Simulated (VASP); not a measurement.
Write the native input for VASP 6.6.1 that does the following.

* Task: single point
* Functional: PBE
* Potentials or basis: VASP PAW PBE potentials, release 64 (Rb_sv, O)
* Cutoff: 520 eV
* k mesh: 6 × 6 × 6
* Occupations: gaussian, width 0.1 eV
* Spin: no spin polarisation
* Dipole correction: no
* Further INCAR settings: ALGO = Normal; EDIFF = 1e-06; NBANDS = 29

The structure of Rb4O lies in POSCAR:

```
Rb4O
1.0
   -4.4885270876      4.4885270876      4.4885270876
    4.4885270876     -4.4885270876      4.4885270876
    4.4885270876      4.4885270876     -4.4885270876
Rb O
4 1
Direct
    0.0000000000      0.6710316214      0.0000000000
    0.3289683786      0.3289683786      0.3289683786
    0.0000000000      0.0000000000      0.6710316214
    0.6710316214      0.0000000000      0.0000000000
    0.0000000000      0.0000000000      0.0000000000
```

The input as run:

INCAR

```
SYSTEM = Rb4O
PREC = Accurate ; ENCUT = 520
EDIFF = 1E-6 ; ISMEAR = 0
SIGMA = 0.1 ; LREAL = .FALSE.
LASPH = .TRUE. ; NELM = 100
ALGO = Normal ; ISIF = 2
LWAVE = .FALSE. ; LCHARG = .TRUE.
GGA = PE ; LELF = .TRUE.
LVHAR = .TRUE. ; NBANDS = 29
```

KPOINTS

```
Automatic mesh
0
G
  6 6 6
  0 0 0
```

Potentials or basis: VASP PAW PBE potentials, release 64 (Rb_sv, O).

The run is started by

```bash
$ cat potpaw_PBE.64/Rb_sv/POTCAR potpaw_PBE.64/O/POTCAR > POTCAR
$ mpirun -np 1 vasp_std > vasp.out
```

It gave:

The pressure is 0.0 GPa. The largest force is 0.024 eV/Å and the band gap on the k mesh is zero (bands 21 and 22 overlap by 0.73 eV).

It took 4.1 min on 1 thread of Intel(R) Xeon(R) Platinum 8488C (Sapphire Rapids), with other jobs on the host, peak memory 0.55 GiB.
